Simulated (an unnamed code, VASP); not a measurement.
**B in VASP and in the unnamed code**

Contents of POSCAR:

```
B
1.0
    1.3143550782      0.7588432582      1.1187521523
   -1.3143550782      0.7588432582      1.1187521523
    0.0000000000     -1.5176865164      1.1187521523
B
1
Direct
    0.5000000000      0.5000000000      0.5000000000
```

Contents of INCAR.step1:

```
  ALGO = Normal
  EDIFF = 1E-4
  ENCUT = 600
  GGA = PE
  ISMEAR = 0
  LASPH = T
  LCHARG = F
  LREAL = F
  LWAVE = T
  NELM = 80
  PREC = Accurate
  SIGMA = 0.1
```

File INCAR.step2:

```
  ALGO = Normal
  EDIFF = 1E-7
  EDIFFG = -0.01
  ENCUT = 600
  IBRION = 2
  ISIF = 3
  ISMEAR = 0
  ISTART = 1
  LASPH = T
  LCHARG = F
  LMIXTAU = T
  LREAL = F
  LWAVE = F
  METAGGA = R2SCAN
  NELM = 80
  NSW = 100
  PREC = Accurate
  SIGMA = 0.1
```

Contents of KPOINTS:

```
k-points
0
Gamma
  30 30 30
```

Input for the unnamed code:

```yaml
crystal:
  lattice:
    - [1.3143550782, 0.7588432582, 1.1187521523]
    - [-1.3143550782, 0.7588432582, 1.1187521523]
    - [0.0, -1.5176865164, 1.1187521523]
  atoms:
    - { symbol: B, position: [0.5, 0.5, 0.5] }
basis:
  ecutwfc: 500
kpoints:
  mp_grid: { grid: [30, 30, 30] }
hamiltonian:
  xc: r2scan
scf:
  occupations: { method: gaussian, width: 0.1 }
output:
  forces: true
  stress: true
  eigenvalues: true
relax:
  adjacent_minimum: "off"
  f_tol: 0.01
  max_steps: 80
  cell: { stress_tol: 0.05 }
```

Alike in both runs: task relaxation of cell and atoms; functional r2SCAN; k mesh 30 × 30 × 30; occupations gaussian, width 0.1 eV; no spin polarisation.

|  | VASP | unnamed code |
| --- | --- | --- |
| version | VASP 6.6.1 | unnamed code |
| potentials or method | VASP PAW PBE potentials, release 64 (B) | scalar-relativistic, plane waves, PAW |
| plane-wave cutoff (eV) | 600 | 500 |
| valence electrons in the cell | 3 | 3 |

|  | VASP | unnamed code | unnamed code less VASP |
| --- | --- | --- | --- |
| gap on the k mesh at the Fermi level, each at its own relaxed structure (eV) | none | none | - |
| relaxed volume (Å³/atom) | 6.70 | 6.70 | +0.001 |
| relaxed length of the cell vector where the two differ most in proportion (Å) | 1.886 | 1.886 | +0.0001 |

VASP's potentials were made for PBE, not for r2SCAN. A gap of «none» marks a metal or a gap that the smearing closes.
